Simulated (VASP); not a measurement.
# MgZn3O4 in VASP: further runs

The runs below take MgZn3O4 through single point, relaxation of cell and atoms, with PBEsol.

Everything below comes from runs of VASP 6.6.1. Logs are shortened: lines on timing, memory, paths and dates and some standing lists are left out, and cuts for length are marked.

## Step 1: The cell of the first run

The typed cell holds 8 atoms: a = 5.204 Å, b = 5.203 Å, c = 3.014 Å, α = 90.00°, β = 90.00°, γ = 109.46°.

## Step 2: Single point, PBEsol

File INCAR:

```
PREC = Accurate
ENCUT = 520
EDIFF = 1E-7
ISMEAR = -1
SIGMA = 0.05
LREAL = False
LASPH = True
NELM = 100
ALGO = Normal
ISIF = 2
LWAVE = False
LCHARG = False
GGA = PS
NBANDS = 41
```

File KPOINTS:

```
Automatic mesh
0
Gamma
  4 4 6
```

File POSCAR:

```
MgZn3O4
1.0
    3.0046434928     -4.2485428949      0.0000713374
    3.0044602476      4.2484095407     -0.0000749704
   -0.0000017904     -0.0000523549      3.0135415359
Mg Zn O
1 3 4
Direct
    0.5000440494      0.5006067042     -0.0006572207
    0.0000492029      0.5006146818      0.4993388675
    0.5000494150      0.0006118183      0.4993374066
    0.0000436955      0.0006100617     -0.0006369211
    0.2513395316      0.7493065321     -0.0006469926
    0.7459602877      0.7465272112      0.4993540536
    0.2541342557      0.2546830140      0.4993203082
    0.7487577562      0.2519060516     -0.0006907442
```

Potentials or basis: VASP PAW PBE potentials, release 64 (Mg, Zn, O).

Launch:

```sh
$ cat potpaw_PBE.64/Mg/POTCAR potpaw_PBE.64/Zn/POTCAR potpaw_PBE.64/O/POTCAR > POTCAR
$ mpirun -np 1 vasp_std > vasp.out
```

OUTCAR:

```text
PREC = Accurate
   ENCUT = 520
   EDIFF = 1E-7
   ISMEAR = -1
   LREAL = False
   LASPH = True
   NELM = 100
   ISIF = 2
   GGA = PS

 ion  position               nearest neighbor table
   1  0.500  0.501  0.999-   7 2.11   6 2.11   6 2.11   7 2.11   5 2.11   8 2.11   4 3.00   4 3.00
                             3 3.01   3 3.01   3 3.01   2 3.01   3 3.01   2 3.01   2 3.01   2 3.01
   2  0.000  0.501  0.499-   6 2.12   7 2.12   5 2.13   8 2.13   5 2.13   8 2.13   3 3.00   3 3.00
                             4 3.01   4 3.01   4 3.01   1 3.01   1 3.01   4 3.01   1 3.01   1 3.01
   3  0.500  0.001  0.499-   7 2.12   6 2.12   8 2.13   5 2.13   8 2.13   5 2.13   2 3.00   2 3.00
                             1 3.01   1 3.01   4 3.01   1 3.01   1 3.01   4 3.01   4 3.01   4 3.01
   4  0.000  0.001  0.999-   8 2.14   5 2.14   7 2.15   6 2.15   6 2.15   7 2.15   1 3.00   1 3.00
                             2 3.01   2 3.01   2 3.01   3 3.01   2 3.01   3 3.01   3 3.01   3 3.01
   5  0.251  0.749  0.999-   1 2.11   2 2.13   2 2.13   3 2.13   3 2.13   4 2.14
   6  0.746  0.747  0.499-   1 2.11   1 2.11   3 2.12   2 2.12   4 2.15   4 2.15
   7  0.254  0.255  0.499-   1 2.11   1 2.11   3 2.12   2 2.12   4 2.15   4 2.15
   8  0.749  0.252  0.999-   1 2.11   2 2.13   3 2.13   2 2.13   3 2.13   4 2.14

  LATTYP: Found a triclinic cell.
 ALAT       =     6.0131609876
 B/A-ratio  =     0.5011576345
 C/A-ratio  =     0.8653772121
 COS(alpha) =     0.0000275505
 COS(beta)  =     0.2883520258
 COS(gamma) =     0.5011826736

  Lattice vectors:

 A1 = (   3.0044620380,   4.2484618956,  -3.0136165063)
 A2 = (   0.0000017904,   0.0000523549,  -3.0135415359)
 A3 = (  -3.0046434928,   4.2485428949,  -0.0000713374)

Analysis of symmetry for initial positions (statically):
=====================================================================
 Subroutine PRICEL returns:
 Original cell was already a primitive cell.

 Routine SETGRP: Setting up the symmetry group for a
 triclinic supercell.

 Subroutine GETGRP returns: Found  1 space group operations
 (whereof  1 operations were pure point group operations)
 out of a pool of  2 trial point group operations.

The static configuration has the point symmetry C_1 .

Analysis of symmetry for dynamics (positions and initial velocities):
=====================================================================
 Subroutine PRICEL returns:
 Original cell was already a primitive cell.

 Routine SETGRP: Setting up the symmetry group for a
 triclinic supercell.

 Subroutine GETGRP returns: Found  1 space group operations
 (whereof  1 operations were pure point group operations)
 out of a pool of  2 trial point group operations.

The dynamic configuration has the point symmetry C_1 .

 Subroutine INISYM returns: Found  1 space group operations
 (whereof  1 operations are pure point group operations),
 and found     1 'primitive' translations

----------------------------------------------------------------------------------------

                                     Primitive cell

  volume of cell :      76.9343

  direct lattice vectors                    reciprocal lattice vectors
     3.004643493 -4.248542895  0.000071337     0.166411556 -0.117685666 -0.000001946
     3.004460248  4.248409541 -0.000074970     0.166416780  0.117692844  0.000002144
    -0.000001790 -0.000052355  3.013541536     0.000000201  0.000005714  0.331835479

  length of vectors
     5.203652492  5.203437807  3.013541536     0.203820318  0.203828727  0.331835479

  position of ions in fractional coordinates (direct lattice)
     0.500044049  0.500606704  0.999342779
     0.000049203  0.500614682  0.499338868
     0.500049415  0.000611818  0.499337407
     0.000043695  0.000610062  0.999363079
     0.251339532  0.749306532  0.999353007
     0.745960288  0.746527211  0.499354054
     0.254134256  0.254683014  0.499320308
     0.748757756  0.251906052  0.999309256

  ion indices of the primitive-cell ions
   primitive index   ion index
                 1           1
                 2           2
                 3           3
                 4           4
                 5           5
                 6           6
                 7           7
                 8           8

----------------------------------------------------------------------------------------

 KPOINTS: Automatic mesh

Automatic generation of k-mesh.
 Grid dimensions read from file:
 generate k-points for:    4    4    6

 Generating k-lattice:

  Cartesian coordinates                     Fractional coordinates (reciprocal lattice)
     0.041602889 -0.029421416 -0.000000486     0.250000000 -0.000000000 -0.000000000
     0.041604195  0.029423211  0.000000536     0.000000000  0.250000000  0.000000000
     0.000000033  0.000000952  0.055305913     0.000000000  0.000000000  0.166666667

  Length of vectors
     0.050955080  0.050957182  0.055305913

  Shift w.r.t. Gamma in fractional coordinates (k-lattice)
     0.000000000  0.000000000  0.000000000

 Subroutine IBZKPT returns following result:
 ===========================================

 Found     52 irreducible k-points:

 Following reciprocal coordinates:
            Coordinates               Weight
  0.000000  0.000000  0.000000      1.000000
  0.250000  0.000000  0.000000      2.000000
  0.500000  0.000000  0.000000      1.000000
 -0.000000  0.250000  0.000000      2.000000
  0.250000  0.250000  0.000000      2.000000
  0.500000  0.250000  0.000000      2.000000
[... 16 lines left out ...]
 -0.000000  0.500000  0.166667      2.000000
  0.250000  0.500000  0.166667      2.000000
 [... further k-points ...]
   k-points           NKPTS =     52   k-points in BZ     NKDIM =     52   number of bands    NBANDS=     41
   number of dos      NEDOS =    301   number of ions     NIONS =      8
   total plane-waves  NPLWV =  38400
   dimension x,y,z NGX =    40 NGY =   40 NGZ =   24
   dimension x,y,z NGXF=    80 NGYF=   80 NGZF=   48
   ions per type =               1   3   4
   NGX,Y,Z   is equivalent  to a cutoff of  12.78, 12.78, 13.24 a.u.
   NGXF,Y,Z  is equivalent  to a cutoff of  25.56, 25.56, 26.48 a.u.
 SYSTEM =  unknown system
   PREC   = accura    normal or accurate (medium, high low for compatibility)
   ISTART =      0    job   : 0-new  1-cont  2-samecut
   ICHARG =      2    charge: 1-file 2-atom 10-const
   ISPIN  =      1    spin polarized calculation?
   LNONCOLLINEAR =      F non collinear calculations
   LSORBIT =      F    spin-orbit coupling
   LASPH  =      T    aspherical Exc in radial PAW
   ENCUT  =  520.0 eV  38.22 Ry    6.18 a.u.   9.68  9.67  5.60*2*pi/ulx,y,z
   NELM   =    100;   NELMIN=  2; NELMDL= -5     # of ELM steps
   EDIFF  = 0.1E-06   stopping-criterion for ELM
   LREAL  =      F    real-space projection
   EDIFFG = 0.1E-05   stopping-criterion for IOM
   NSW    =      0    number of steps for IOM
   IBRION =     -1    ionic relax: 0-MD 1-quasi-New 2-CG
   NFREE  =      0    steps in history (QN), initial steepest desc. (CG)
   ISIF   =      2    stress and relaxation
   ISYM   =      2    0-nonsym 1-usesym 2-fastsym
   POTIM  = 0.5000    time-step for ionic-motion
   TEBEG  =    0.0;   TEEND  =   0.0 temperature during run
   PSTRESS=    0.0 pullay stress
   NELECT =      62.0000    total number of electrons
   NUPDOWN=      -1.0000    fix difference up-down
   EMIN   =  10.00;   EMAX   =-10.00  energy-range for DOS
   EFERMI =   0.00;   METHOD = LEGACY
   ISMEAR =    -1;   SIGMA  =   0.05  broadening in eV -4-tet -1-fermi 0-gaus
   EFERMI_NEDOS =   21; number of points for ismear=-14 and -15
   IALGO  =     38    algorithm
   IMIX   =      4    mixing-type and parameters
     AMIX     =   0.40;   BMIX     =  1.00
     AMIX_MAG =   1.60;   BMIX_MAG =  1.00
  volume/ion in A,a.u.               =       9.62        64.90
  Fermi-wavevector in a.u.,A,eV,Ry     =   1.523463  2.878928 31.578317  2.320941
  Thomas-Fermi vector in A             =   2.631903
   LORBIT       =      0    0 simple, 1 ext, 2 COOP (PROOUT), +10 PAW based schemes
   GGA     = PS    functional components
   LHFCALC =     F    Hartree Fock is set to
   AEXX    =    0.0000 exact exchange contribution
   IVDW    =     0    specifies the selected vdW correction
   LEPSILON=     F    determine dielectric tensor
   LRPA    =     F    only Hartree local field effects (RPA)
 non-spin polarized calculation
  energy-cutoff  :      520.00
  volume of cell :       76.93
 maximum number of plane-waves:      2092
 NGX is ok and might be reduce to    40

 number of electron      61.9999993 magnetization

 Free energy of the ion-electron system (eV)
  ---------------------------------------------------
  ext. energy  EPLUGINS =         0.00000000
  ---------------------------------------------------
  free energy    TOTEN  =       -40.99479528 eV

  energy without entropy =      -40.99479512  energy(sigma->0) =      -40.99479520

 E-fermi :   3.7605     XC(G=0): -12.2807

 val. band max:        3.0932451303   @ k =   0.0000   0.0000   0.0000
 cond. band min:       4.3663009012   @ k =   0.0000   0.0000   0.0000
 fundamental gap:      1.2730557709
 Fermi energy:         3.7604754491

 k-point     1 :       0.0000    0.0000    0.0000
  band No.  band energies     occupation
      1     -15.5161      2.00000
      2     -14.1479      2.00000
      3     -14.0582      2.00000
      4     -13.9498      2.00000
      5      -4.3371      2.00000
      6      -4.0580      2.00000
[... 33 lines left out ...]
     40      15.7366      0.00000
     41      16.1082      0.00000

 k-point     2 :       0.2500    0.0000    0.0000
  band No.  band energies     occupation
      1     -15.3409      2.00000
      2     -14.3580      2.00000
      3     -14.0785      2.00000
      4     -13.9742      2.00000
      5      -3.9616      2.00000
      6      -3.6530      2.00000
[... 957 lines left out ...]
     40      14.5060      0.00000
     41      14.6021      0.00000

 k-point    24 :       0.2500    0.5000    0.1667
  band No.  band energies     occupation
      1     -14.7787      2.00000
      2     -14.4853      2.00000
      3     -14.2514      2.00000
      4     -13.9384      2.00000
      5      -3.3088      2.00000
      6      -3.1978      2.00000
[... 33 lines left out ...]
     40      14.2585      0.00000
     41      14.5179      0.00000

 [... further k-points ...]

------------------------ aborting loop because EDIFF is reached ----------------------------------------

  FORCE on cell =-STRESS in cart. coord.  units (eV):
  Direction    XX          YY          ZZ          XY          YZ          ZX
  --------------------------------------------------------------------------------------
  -------------------------------------------------------------------------------------
  Total        0.3741231      0.3838706      0.3719272      0.0019039      0.0015474     -0.0001947
  in kB        7.7912117      7.9942059      7.7454816      0.0396491      0.0322241     -0.0040556
  external PRESSURE =       7.8436331 kB  Pullay stress =       0.0000000 kB

 VOLUME and BASIS-vectors are now :
 -----------------------------------------------------------------------------
  energy-cutoff  :      520.00
  volume of cell :       76.93
      direct lattice vectors                 reciprocal lattice vectors
     3.004643493 -4.248542895  0.000071337     0.166411556 -0.117685666 -0.000001946
     3.004460248  4.248409541 -0.000074970     0.166416780  0.117692844  0.000002144
    -0.000001790 -0.000052355  3.013541536     0.000000201  0.000005714  0.331835479

 POSITION                                       TOTAL-FORCE (eV/Angst)
 -----------------------------------------------------------------------------------
      3.00651      0.00227      3.01156         0.000021     -0.000188     -0.000185
      1.50422      2.12658      1.50474        -0.000039      0.000009      0.000096
      1.50431     -2.12191      1.50481        -0.000075      0.000053      0.000116
      0.00196      0.00235      3.01162         0.000083     -0.000050     -0.000191
      3.00645      2.11548      3.01155         0.000116     -0.043227     -0.000105
      4.48426      0.00228      1.50482        -0.061041     -0.000060     -0.000195
      1.52877      0.00227      1.50472         0.060956      0.000100      0.000242
      3.00659     -2.11098      3.01149        -0.000022      0.043364      0.000223
 -----------------------------------------------------------------------------------
    total drift:                                0.000423      0.000839      0.000456

  FREE ENERGIE OF THE ION-ELECTRON SYSTEM (eV)
  ---------------------------------------------------
  free  energy   TOTEN  =       -40.9947952790 eV

  energy  without entropy=      -40.9947951169  energy(sigma->0) =      -40.99479520
```

Wall time 92 s (1 thread of AMD EPYC 9R45 (Zen 5), shared host); peak memory 0.25 GiB.

Results:

| Quantity | Value |
| --- | --- |
| Free energy | -40.9948 eV |
| Pressure | 0.8 GPa |
| Largest force | 0.061 eV/Å |
| Band gap on the k mesh | 1.27 eV |

Forces on the atoms (eV/Å):
```
Mg   0.000  0.000  0.000
Zn   0.000  0.000  0.000
Zn   0.000  0.000  0.000
Zn   0.000  0.000  0.000
O    0.000 -0.043  0.000
O   -0.061  0.000  0.000
O    0.061  0.000  0.000
O    0.000  0.043  0.000
```

Levels at points of the mesh, in eV from the valence-band top:
| k point | band 28 | band 29 | band 30 | band 31 | band 32 | band 33 | band 34 | band 35 |
| --- | --- | --- | --- | --- | --- | --- | --- | --- |
| (0.00, 0.00, 0.00) | -0.78 | -0.77 | -0.08 | 0.00 | 1.27 | 5.05 | 5.41 | 5.64 |
| (0.50, 0.00, 0.00) | -0.96 | -0.93 | -0.62 | -0.60 | 4.11 | 4.27 | 6.45 | 7.38 |
| (0.00, 0.50, 0.00) | -0.96 | -0.93 | -0.62 | -0.60 | 4.11 | 4.27 | 6.45 | 7.38 |
| (0.50, 0.50, 0.00) | -1.76 | -1.74 | -0.95 | -0.14 | 4.93 | 5.15 | 6.92 | 7.19 |
| (0.00, 0.00, 0.50) | -2.19 | -2.12 | -0.83 | -0.14 | 6.48 | 6.88 | 6.89 | 8.09 |
| (0.50, 0.00, 0.50) | -1.79 | -1.39 | -1.27 | -1.19 | 6.22 | 6.45 | 6.45 | 7.85 |
| (0.00, 0.50, 0.50) | -1.79 | -1.39 | -1.27 | -1.19 | 6.22 | 6.45 | 6.45 | 7.85 |
| (0.50, 0.50, 0.50) | -0.77 | -0.66 | -0.08 | 0.00 | 4.12 | 5.44 | 5.63 | 5.69 |

Caveat: the PAW data sets were made with another functional, which shifts forces and pressure a little.

## Step 3: Relaxation of cell and atoms, PBEsol

This run uses another cell than the first one, of 9.78 Å³/atom.

File INCAR:

```
  PREC = Accurate
  ENCUT = 600
  EDIFF = 1E-6
  ISMEAR = -1
  SIGMA = 0.05
  LREAL = F
  LASPH = T
  NELM = 80
  ALGO = Normal
  ISIF = 3
  LWAVE = F
  LCHARG = F
  GGA = PS
  IBRION = 2
  NSW = 100
  EDIFFG = -0.01
```

KPOINTS is that of step 2.

File POSCAR:

```
MgZn3O4
1.0
    3.0665410605     -4.2130740256      0.0430208930
    3.0477800976      4.1998065608     -0.0099681985
    0.0165755106     -0.0187922740      3.0425879384
Mg Zn O
1 3 4
Direct
    0.4987186649      0.4944208858      0.0039468940
    0.0065708344      0.5043462382      0.5122954742
    0.4991070623      0.0032021245      0.4964346447
   -0.0018914091     -0.0039661939      0.0095277074
    0.2392834767      0.7432220052     -0.0089187053
    0.7417482824      0.7500728379      0.4940990769
    0.2570660677      0.2582017330      0.4863991088
    0.7597752147      0.2553664440      0.0009345566
```

Potentials or basis: VASP PAW PBE potentials, release 64 (Mg, Zn, O).

Launch:

```sh
$ cat potpaw_PBE.64/Mg/POTCAR potpaw_PBE.64/Zn/POTCAR potpaw_PBE.64/O/POTCAR > POTCAR
$ mpirun -np 1 vasp_std > vasp.out
```

Run time: 11 min. Hardware: 1 thread of AMD EPYC 9R45 (Zen 5), shared host; peak memory 0.28 GiB.

Results (log left out):

```yaml
Free_energy: -41.0073 eV
Relaxed_volume: 9.64 Å³/atom
Relaxed_cell: a = 5.209 Å, b = 5.209 Å, c = 3.016 Å, α = 89.99°, β = 90.00°, γ = 109.48°
Space_group_after_relaxing_to_0.1_Å: Cmmm (No. 65)
Energy_gained_by_relaxing: 9.4 meV/atom
Ionic_steps: 15
Pressure_after_relaxing: 0.0 GPa
Largest_force_after_relaxing: 0.006 eV/Å
Band_gap_on_the_k_mesh: 1.26 eV
```

Forces on the atoms (eV/Å):
```
Mg   0.001  0.000 -0.002
Zn   0.001 -0.002  0.006
Zn   0.001  0.001 -0.002
Zn  -0.003  0.003  0.001
O    0.005  0.002  0.000
O   -0.001 -0.003 -0.002
O   -0.001  0.003  0.000
O   -0.002 -0.003  0.000
```

The path:
```csv
step,energy change (eV),largest force (eV/Å),pressure (GPa),volume (Å³)
1,0.0000,0.5388,-1.66,78.25
2,-0.0498,0.2278,0.52,77.10
3,-0.0542,0.1806,1.57,76.65
4,-0.0662,0.1662,-0.57,77.43
5,-0.0663,0.1709,-0.60,77.49
6,-0.0714,0.0989,-0.15,77.25
7,-0.0725,0.0784,0.20,77.09
8,-0.0743,0.0702,-0.02,77.18
9,-0.0747,0.0677,-0.17,77.24
10,-0.0754,0.0216,0.08,77.12
11,-0.0754,0.0188,0.16,77.09
12,-0.0755,0.0130,-0.08,77.21
13,-0.0755,0.0125,-0.09,77.18
14,-0.0755,0.0128,-0.06,77.17
15,-0.0756,0.0064,0.01,77.15
```

Final structure:
```yaml
crystal:
  lattice:
    - [3.00733, -4.25339, 0.00004]
    - [3.00698, 4.25343, 0.00002]
    - [0.00002, 0.00034, 3.01593]
  atoms:
    - { symbol: Mg, position: [0.50003, 0.50061, 0.99949] }
    - { symbol: Zn, position: [0.99994, 0.50059, 0.49893] }
    - { symbol: Zn, position: [0.50006, 0.00055, 0.49952] }
    - { symbol: Zn, position: [0.00019, 0.00065, 0.99930] }
    - { symbol: O, position: [0.25151, 0.74873, 0.99924] }
    - { symbol: O, position: [0.74528, 0.74616, 0.49949] }
    - { symbol: O, position: [0.25489, 0.25517, 0.49937] }
    - { symbol: O, position: [0.74848, 0.25240, 0.99939] }
```

Levels at points of the mesh, in eV from the valence-band top:
| k point | band 28 | band 29 | band 30 | band 31 | band 32 | band 33 | band 34 | band 35 |
| --- | --- | --- | --- | --- | --- | --- | --- | --- |
| (0.00, 0.00, 0.00) | -0.79 | -0.77 | -0.08 | 0.00 | 1.26 | 5.02 | 5.41 | 5.64 |
| (0.50, 0.00, 0.00) | -0.95 | -0.92 | -0.62 | -0.61 | 4.09 | 4.25 | 6.42 | 7.37 |
| (0.00, 0.50, 0.00) | -0.95 | -0.92 | -0.62 | -0.60 | 4.09 | 4.25 | 6.43 | 7.37 |
| (0.50, 0.50, 0.00) | -1.75 | -1.73 | -0.95 | -0.14 | 4.91 | 5.10 | 6.91 | 7.19 |
| (0.00, 0.00, 0.50) | -2.19 | -2.13 | -0.83 | -0.14 | 6.44 | 6.86 | 6.87 | 8.08 |
| (0.50, 0.00, 0.50) | -1.78 | -1.38 | -1.27 | -1.20 | 6.20 | 6.40 | 6.44 | 7.85 |
| (0.00, 0.50, 0.50) | -1.78 | -1.38 | -1.28 | -1.19 | 6.20 | 6.40 | 6.44 | 7.85 |
| (0.50, 0.50, 0.50) | -0.78 | -0.66 | -0.08 | 0.00 | 4.11 | 5.44 | 5.62 | 5.65 |

Caveat: the PAW data sets were made with another functional, which shifts forces and pressure a little.
